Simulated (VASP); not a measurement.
# Al2O3 in VASP: a series of runs

The runs below take Al2O3 through single point, with LDA.

Everything below comes from runs of VASP 6.6.1. Logs are shortened: lines on timing, memory, paths and dates and some standing lists are left out, and cuts for length are marked.

**1. The cell of the first run**

The typed cell holds 10 atoms: a = 5.091 Å, b = 5.091 Å, c = 5.091 Å, α = 55.35°, β = 55.35°, γ = 55.35°.

**2. Single point, LDA (atoms displaced along several vibrational modes)**

INCAR reads:

```
SYSTEM = Al2O3
ALGO     = Normal         ! electronic algorithm
EDIFF    = 1E-6           ! SCF threshold, eV
ENCUT    = 600            ! plane-wave cutoff, eV
GGA      = CA             ! functional
GGA_COMPAT= .False.      
ISIF     = 2              ! what is computed and relaxed
ISMEAR   = 0              ! smearing method
LASPH    = .True.         ! aspherical terms in the spheres
LCHARG   = .False.        ! write CHGCAR
LREAL    = .False.        ! projectors in reciprocal space
LWAVE    = .False.        ! write WAVECAR
NBANDS   = 35             ! bands
NELM     = 120            ! most SCF steps
PREC     = Accurate       ! precision mode
SIGMA    = 0.05           ! smearing width, eV
```

KPOINTS reads:

```
k-points
0
Gamma
  6 6 6
  0 0 0
```

POSCAR reads:

```
Al2O3
1.0
    2.3644468718      1.3651140379      4.2965541833
   -2.3644468718      1.3651140379      4.2965541833
    0.0000000000     -2.7302280758      4.2965541833
Al O
4 6
Direct
    0.8517299649      0.8525112474      0.8546850667
    0.6474810209      0.6482757063      0.6453169937
    0.1482700351      0.1474887526      0.1453149333
    0.3525189791      0.3517242937      0.3546830063
    0.0558712277      0.4441945619      0.7499754015
    0.7594198007      0.0423535308      0.4324528953
    0.4576158994      0.7406047978      0.0675118849
    0.9441287723      0.5558054381      0.2500245985
    0.2405801993      0.9576464692      0.5675471047
    0.5423841006      0.2593952022      0.9324881151
```

Potentials or basis: VASP PAW LDA potentials, release 64 (Al, O).

The run is started by

```console
$ cat potpaw_LDA.64/Al/POTCAR potpaw_LDA.64/O/POTCAR > POTCAR
$ mpirun -np 1 vasp_std > vasp.out
```

OUTCAR:

```text
SYSTEM = Al2O3
   EDIFF = 1E-6
   ENCUT = 600
   GGA = CA
   ISIF = 2
   ISMEAR = 0
   LASPH = .True.
   LREAL = .False.
   NELM = 120
   PREC = Accurate

 ion  position               nearest neighbor table
   1  0.852  0.853  0.855-   8 1.83   9 1.83  10 1.86   7 1.91   5 1.96   6 2.01   2 2.65   3 2.77
                             3 2.77   3 2.79   2 3.17   2 3.19   2 3.19
   2  0.647  0.648  0.645-   8 1.83  10 1.83   9 1.86   6 1.91   5 1.96   7 2.01   1 2.65   4 2.77
                             4 2.77   4 2.79   1 3.17   1 3.19   1 3.19
   3  0.148  0.147  0.145-   5 1.83   6 1.83   7 1.86  10 1.91   8 1.96   9 2.01   4 2.65   1 2.77
                             1 2.77   1 2.79   4 3.17   4 3.19   4 3.19
   4  0.353  0.352  0.355-   5 1.83   7 1.83   6 1.86   9 1.91   8 1.96  10 2.01   3 2.65   2 2.77
                             2 2.77   2 2.79   3 3.17   3 3.19   3 3.19
   5  0.056  0.444  0.750-   4 1.83   3 1.83   1 1.96   2 1.96
   6  0.759  0.042  0.432-   3 1.83   4 1.86   2 1.91   1 2.01
   7  0.458  0.741  0.068-   4 1.83   3 1.86   1 1.91   2 2.01
   8  0.944  0.556  0.250-   2 1.83   1 1.83   3 1.96   4 1.96
   9  0.241  0.958  0.568-   1 1.83   2 1.86   4 1.91   3 2.01
  10  0.542  0.259  0.932-   2 1.83   1 1.86   3 1.91   4 2.01

  LATTYP: Found a trigonal (rhomboedric) cell.
 ALAT       =     5.0906309232
 COS(alpha) =     0.5685346809

  Lattice vectors:

 A1 = (   2.3644468718,   1.3651140379,   4.2965541833)
 A2 = (  -2.3644468718,   1.3651140379,   4.2965541833)
 A3 = (   0.0000000000,  -2.7302280758,   4.2965541833)

Analysis of symmetry for initial positions (statically):
=====================================================================
 Subroutine PRICEL returns:
 Original cell was already a primitive cell.

 Routine SETGRP: Setting up the symmetry group for a
 trigonal (rhombohedral) supercell.

 Subroutine GETGRP returns: Found  2 space group operations
 (whereof  2 operations were pure point group operations)
 out of a pool of 12 trial point group operations.

The static configuration has the point symmetry S_2 .

Analysis of symmetry for dynamics (positions and initial velocities):
=====================================================================
 Subroutine PRICEL returns:
 Original cell was already a primitive cell.

 Routine SETGRP: Setting up the symmetry group for a
 trigonal (rhombohedral) supercell.

 Subroutine GETGRP returns: Found  2 space group operations
 (whereof  2 operations were pure point group operations)
 out of a pool of 12 trial point group operations.

The dynamic configuration has the point symmetry S_2 .

 Subroutine INISYM returns: Found  2 space group operations
 (whereof  2 operations are pure point group operations),
 and found     1 'primitive' translations

----------------------------------------------------------------------------------------

                                     Primitive cell

  volume of cell :      83.2089

  direct lattice vectors                    reciprocal lattice vectors
     2.364446872  1.365114038  4.296554183     0.211465948  0.122089922  0.077581550
    -2.364446872  1.365114038  4.296554183    -0.211465948  0.122089922  0.077581550
     0.000000000 -2.730228076  4.296554183     0.000000000 -0.244179844  0.077581550

  length of vectors
     5.090630923  5.090630923  5.090630923     0.256208301  0.256208301  0.256208301

  position of ions in fractional coordinates (direct lattice)
     0.851729965  0.852511247  0.854685067
     0.647481021  0.648275706  0.645316994
     0.148270035  0.147488753  0.145314933
     0.352518979  0.351724294  0.354683006
     0.055871228  0.444194562  0.749975402
     0.759419801  0.042353531  0.432452895
     0.457615899  0.740604798  0.067511885
     0.944128772  0.555805438  0.250024598
     0.240580199  0.957646469  0.567547105
     0.542384101  0.259395202  0.932488115

  ion indices of the primitive-cell ions
   primitive index   ion index
                 1           1
                 2           2
                 3           3
                 4           4
                 5           5
                 6           6
                 7           7
                 8           8
                 9           9
                10          10

----------------------------------------------------------------------------------------

 KPOINTS: k-points

Automatic generation of k-mesh.
 Grid dimensions read from file:
 generate k-points for:    6    6    6

 Generating k-lattice:

  Cartesian coordinates                     Fractional coordinates (reciprocal lattice)
     0.035244325  0.020348320  0.012930258     0.166666667  0.000000000  0.000000000
    -0.035244325  0.020348320  0.012930258     0.000000000  0.166666667  0.000000000
     0.000000000 -0.040696641  0.012930258     0.000000000  0.000000000  0.166666667

  Length of vectors
     0.042701383  0.042701383  0.042701383

  Shift w.r.t. Gamma in fractional coordinates (k-lattice)
     0.000000000  0.000000000  0.000000000

 Subroutine IBZKPT returns following result:
 ===========================================

 Found    112 irreducible k-points:

 Following reciprocal coordinates:
            Coordinates               Weight
  0.000000  0.000000  0.000000      1.000000
  0.166667  0.000000  0.000000      2.000000
  0.000000  0.166667  0.000000      2.000000
  0.000000  0.000000  0.166667      2.000000
  0.333333  0.000000  0.000000      2.000000
  0.000000  0.333333  0.000000      2.000000
[... 16 lines left out ...]
 -0.166667  0.500000 -0.000000      2.000000
  0.166667 -0.000000  0.500000      2.000000
 [... further k-points ...]
   k-points           NKPTS =    112   k-points in BZ     NKDIM =    112   number of bands    NBANDS=     35
   number of dos      NEDOS =    301   number of ions     NIONS =     10
   total plane-waves  NPLWV =  74088
   dimension x,y,z NGX =    42 NGY =   42 NGZ =   42
   dimension x,y,z NGXF=    84 NGYF=   84 NGZF=   84
   ions per type =               4   6
   NGX,Y,Z   is equivalent  to a cutoff of  13.72, 13.72, 13.72 a.u.
   NGXF,Y,Z  is equivalent  to a cutoff of  27.43, 27.43, 27.43 a.u.
 SYSTEM =  Al2O3
   PREC   = accura    normal or accurate (medium, high low for compatibility)
   ISTART =      0    job   : 0-new  1-cont  2-samecut
   ICHARG =      2    charge: 1-file 2-atom 10-const
   ISPIN  =      1    spin polarized calculation?
   LNONCOLLINEAR =      F non collinear calculations
   LSORBIT =      F    spin-orbit coupling
   LASPH  =      T    aspherical Exc in radial PAW
   ENCUT  =  600.0 eV  44.10 Ry    6.64 a.u.  10.17 10.17 10.17*2*pi/ulx,y,z
   NELM   =    120;   NELMIN=  2; NELMDL= -5     # of ELM steps
   EDIFF  = 0.1E-05   stopping-criterion for ELM
   LREAL  =      F    real-space projection
   EDIFFG = 0.1E-04   stopping-criterion for IOM
   NSW    =      0    number of steps for IOM
   IBRION =     -1    ionic relax: 0-MD 1-quasi-New 2-CG
   NFREE  =      0    steps in history (QN), initial steepest desc. (CG)
   ISIF   =      2    stress and relaxation
   ISYM   =      2    0-nonsym 1-usesym 2-fastsym
   POTIM  = 0.5000    time-step for ionic-motion
   TEBEG  =    0.0;   TEEND  =   0.0 temperature during run
   PSTRESS=    0.0 pullay stress
   NELECT =      48.0000    total number of electrons
   NUPDOWN=      -1.0000    fix difference up-down
   EMIN   =  10.00;   EMAX   =-10.00  energy-range for DOS
   EFERMI =   0.00;   METHOD = LEGACY
   ISMEAR =     0;   SIGMA  =   0.05  broadening in eV -4-tet -1-fermi 0-gaus
   EFERMI_NEDOS =   21; number of points for ismear=-14 and -15
   IALGO  =     38    algorithm
   IMIX   =      4    mixing-type and parameters
     AMIX     =   0.40;   BMIX     =  1.00
     AMIX_MAG =   1.60;   BMIX_MAG =  1.00
  volume/ion in A,a.u.               =       8.32        56.15
  Fermi-wavevector in a.u.,A,eV,Ry     =   1.362799  2.575317 25.269038  1.857222
  Thomas-Fermi vector in A             =   2.489258
   LORBIT       =      0    0 simple, 1 ext, 2 COOP (PROOUT), +10 PAW based schemes
   GGA     = CA    functional components
   LHFCALC =     F    Hartree Fock is set to
   AEXX    =    0.0000 exact exchange contribution
   IVDW    =     0    specifies the selected vdW correction
   LEPSILON=     F    determine dielectric tensor
   LRPA    =     F    only Hartree local field effects (RPA)
 non-spin polarized calculation
 Gauss-broadening in eV      SIGMA  =   0.05
  energy-cutoff  :      600.00
  volume of cell :       83.21
 maximum number of plane-waves:      2799
 NGX is ok and might be reduce to    42
   NGX = 21   NGY = 21   NGZ = 21

 number of electron      48.0000000 magnetization

 Free energy of the ion-electron system (eV)
  ---------------------------------------------------
  ext. energy  EPLUGINS =         0.00000000
  ---------------------------------------------------
  free energy    TOTEN  =       -82.98233630 eV

  energy without entropy =      -82.98233630  energy(sigma->0) =      -82.98233630

 E-fermi :   6.3456     XC(G=0): -12.2717

 val. band max:        6.1332012850   @ k =   0.0000   0.0000   0.0000
 cond. band min:      12.4580843174   @ k =   0.0000   0.0000   0.0000
 fundamental gap:      6.3248830324
 Fermi energy:         6.3455880988

 k-point     1 :       0.0000    0.0000    0.0000
  band No.  band energies     occupation
      1     -13.1079      2.00000
      2     -10.5824      2.00000
      3     -10.3444      2.00000
      4     -10.2104      2.00000
      5      -9.9548      2.00000
      6      -9.9295      2.00000
[... 27 lines left out ...]
     34      19.7202      0.00000
     35      20.3250      0.00000

 k-point     2 :       0.1667    0.0000    0.0000
  band No.  band energies     occupation
      1     -12.9556      2.00000
      2     -10.6719      2.00000
      3     -10.4062      2.00000
      4     -10.2717      2.00000
      5     -10.0317      2.00000
      6      -9.9311      2.00000
[... 828 lines left out ...]
 k-point    24 :       0.1667   -0.0000    0.5000
  band No.  band energies     occupation
      1     -12.0298      2.00000
      2     -11.5660      2.00000
      3     -10.4987      2.00000
      4     -10.4480      2.00000
      5     -10.2290      2.00000
      6      -9.9653      2.00000
[... 27 lines left out ...]
     34      19.3146      0.00000
     35      19.6774      0.00000

 [... further k-points ...]

------------------------ aborting loop because EDIFF is reached ----------------------------------------

  FORCE on cell =-STRESS in cart. coord.  units (eV):
  Direction    XX          YY          ZZ          XY          YZ          ZX
  --------------------------------------------------------------------------------------
  -------------------------------------------------------------------------------------
  Total        1.2841677      0.0667691      0.0710306     -0.0023547      0.2221023      0.0004474
  in kB       24.7264803      1.2856301      1.3676850     -0.0453385      4.2765505      0.0086141
  external PRESSURE =       9.1265984 kB  Pullay stress =       0.0000000 kB

 VOLUME and BASIS-vectors are now :
 -----------------------------------------------------------------------------
  energy-cutoff  :      600.00
  volume of cell :       83.21
      direct lattice vectors                 reciprocal lattice vectors
     2.364446872  1.365114038  4.296554183     0.211465948  0.122089922  0.077581550
    -2.364446872  1.365114038  4.296554183    -0.211465948  0.122089922  0.077581550
     0.000000000 -2.730228076  4.296554183     0.000000000 -0.244179844  0.077581550

 POSITION                                       TOTAL-FORCE (eV/Angst)
 -----------------------------------------------------------------------------------
     -0.00185     -0.00700     10.99457         0.047494      0.108441     -0.161236
     -0.00188      0.00699      8.33993         0.047774     -0.108666      0.161259
      0.00185      0.00700      1.89510        -0.047494     -0.108441      0.161236
      0.00188     -0.00699      4.54973        -0.047774      0.108666     -0.161259
     -0.91817     -1.36496      5.37087        -0.057755     -0.001278     -0.001300
      1.69547     -0.08618      5.30292        -0.499088     -0.147128      0.566207
     -0.66911      1.45139      5.43829        -0.497706      0.147015     -0.564932
      0.91817      1.36496      7.51879         0.057755      0.001278      0.001300
     -1.69547      0.08618      7.58674         0.499088      0.147128     -0.566207
      0.66911     -1.45139      7.45137         0.497706     -0.147015      0.564932
 -----------------------------------------------------------------------------------
    total drift:                               -0.000000     -0.000000      0.000000

  FREE ENERGIE OF THE ION-ELECTRON SYSTEM (eV)
  ---------------------------------------------------
  free  energy   TOTEN  =       -82.9823363026 eV

  energy  without entropy=      -82.9823363026  energy(sigma->0) =      -82.98233630
```

Run time: 8.7 min. Hardware: 1 thread of Oxide Virtual Turin-like, shared host; peak memory 0.36 GiB.

What came out:

| Property | Result |
| --- | --- |
| Free energy | -82.9823 eV |
| Pressure | 0.9 GPa |
| Largest force | 0.769 eV/Å |
| Band gap on the k mesh | 6.32 eV |

Forces on the atoms (eV/Å):
```
Al   0.047  0.108 -0.161
Al   0.048 -0.109  0.161
Al  -0.047 -0.108  0.161
Al  -0.048  0.109 -0.161
O   -0.058 -0.001 -0.001
O   -0.499 -0.147  0.566
O   -0.498  0.147 -0.565
O    0.058  0.001  0.001
O    0.499  0.147 -0.566
O    0.498 -0.147  0.565
```

Stress tensor (GPa, compression positive):
```
2.47 0.00 0.00
0.00 0.13 0.43
0.00 0.43 0.14
```

Caveat: the cell differs from its parent crystal (atoms displaced along several vibrational modes). A k mesh can miss the band edges.

**3. Single point, LDA (atoms displaced along several vibrational modes)**

INCAR: that of step 2 with these lines changed.

```diff
@@ -4,3 +4,2 @@
 ENCUT    = 600            ! plane-wave cutoff, eV
-GGA      = CA             ! functional
 GGA_COMPAT= .False.
```

KPOINTS is that of step 2.

POSCAR reads:

```
Al2O3
1.0
    2.3644468718      1.3651140379      4.2965541833
   -2.3644468718      1.3651140379      4.2965541833
    0.0000000000     -2.7302280758      4.2965541833
Al O
4 6
Direct
    0.8533905801      0.8531301527      0.8524055462
    0.6468724246      0.6466075294      0.6475937670
    0.1466094199      0.1468698473      0.1475944538
    0.3531275754      0.3533924706      0.3524062330
    0.0550369878      0.4449410823      0.7500081995
    0.7468600664      0.0595428868      0.4488549711
    0.4404673031      0.7531317341      0.0511567688
    0.9449630122      0.5550589177      0.2499918005
    0.2531399336      0.9404571132      0.5511450289
    0.5595326969      0.2468682659      0.9488432312
```

Potentials or basis: VASP PAW LDA potentials, release 64 (Al, O).

The run is started by

```console
$ cat potpaw_LDA.64/Al/POTCAR potpaw_LDA.64/O/POTCAR > POTCAR
$ mpirun -np 1 vasp_std > vasp.out
```

Wall time 10 min (1 thread of Oxide Virtual Turin-like, shared host); peak memory 0.36 GiB.

The run converged. Its results:

```
Free energy            : -83.1053 eV
Pressure               : 0.6 GPa
Largest force          : 0.245 eV/Å
Band gap on the k mesh : 6.38 eV
```

Forces in eV/Å, atoms in the order of the input:
```
Al  -0.001 -0.028 -0.217
Al  -0.002  0.028  0.217
Al   0.001  0.028  0.217
Al   0.002 -0.028 -0.217
O    0.023  0.000  0.000
O    0.131  0.106 -0.178
O    0.130 -0.105  0.177
O   -0.023  0.000  0.000
O   -0.131 -0.106  0.178
O   -0.130  0.105 -0.177
```

Stress tensor (GPa, compression positive):
```
 0.56  0.00  0.00
 0.00  1.60 -0.03
 0.00 -0.03 -0.26
```

Levels at points of the mesh, in eV from the valence-band top:
```
           k point  band 22  band 23  band 24  band 25  band 26  band 27
(0.00, 0.00, 0.00)    -0.10    -0.08     0.00     6.38     9.07    10.71
(0.50, 0.00, 0.00)    -0.95    -0.33    -0.31     9.40     9.40     9.66
(0.00, 0.50, 0.00)    -0.95    -0.33    -0.31     9.40     9.40     9.66
(0.00, 0.00, 0.50)    -1.04    -0.30    -0.30     9.37     9.37     9.78
(0.50, 0.50, 0.00)    -0.98    -0.81    -0.30     9.42     9.77     9.89
(0.50, 0.00, 0.50)    -0.98    -0.78    -0.30     9.40     9.86     9.89
(0.00, 0.50, 0.50)    -0.98    -0.78    -0.30     9.40     9.86     9.89
(0.50, 0.50, 0.50)    -0.44    -0.41    -0.41     8.72     8.72    10.90
```

Caveat: the cell differs from its parent crystal (atoms displaced along several vibrational modes). A k mesh can miss the band edges.

(Part 1 of 2 ends here.)
